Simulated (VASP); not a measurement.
## Tc: single point with PBE

Crystal: Tc.

```
Tc
1.0
     2.74000    0.00000    0.00000
    -1.37000    2.37291    0.00000
     0.00000    0.00000    4.39800
Tc
2
Direct
  0.33333 0.66667 0.25000
  0.66667 0.33333 0.75000
```

```
Program                : VASP 6.6.1
Task                   : single point
Functional             : PBE
Potentials or basis    : VASP PAW PBE potentials, release 64 (Tc_pv)
Cutoff                 : 500 eV
k mesh                 : 12 × 12 × 7
Occupations            : fermi-dirac, width 0.1 eV
Spin                   : no spin polarisation
Dipole correction      : no
Further INCAR settings : ALGO = Normal; EDIFF = 1e-06; NBANDS = 20
```

```json
{
 "Pressure": "2.4 GPa",
 "Band gap on the k mesh": "zero (bands 13 and 14 overlap by 3.38 eV)"
}
```

Stress tensor (GPa, compression positive):
```
2.87 0.00 0.00
0.00 2.87 0.00
0.00 0.00 1.52
```

Levels at points of the mesh, in eV from the Fermi level:
```tsv
k point	band 10	band 11	band 12	band 13	band 14	band 15	band 16	band 17
(0.00, 0.00, 0.00)	-1.57	-1.51	-0.85	-0.85	-0.14	-0.14	1.65	2.52
(0.50, 0.00, 0.00)	-1.91	-1.16	-0.94	-0.52	2.92	3.30	3.35	5.30
```

It took 28 s on 1 thread of Intel Xeon 8481C (shared host), peak memory 0.15 GiB.
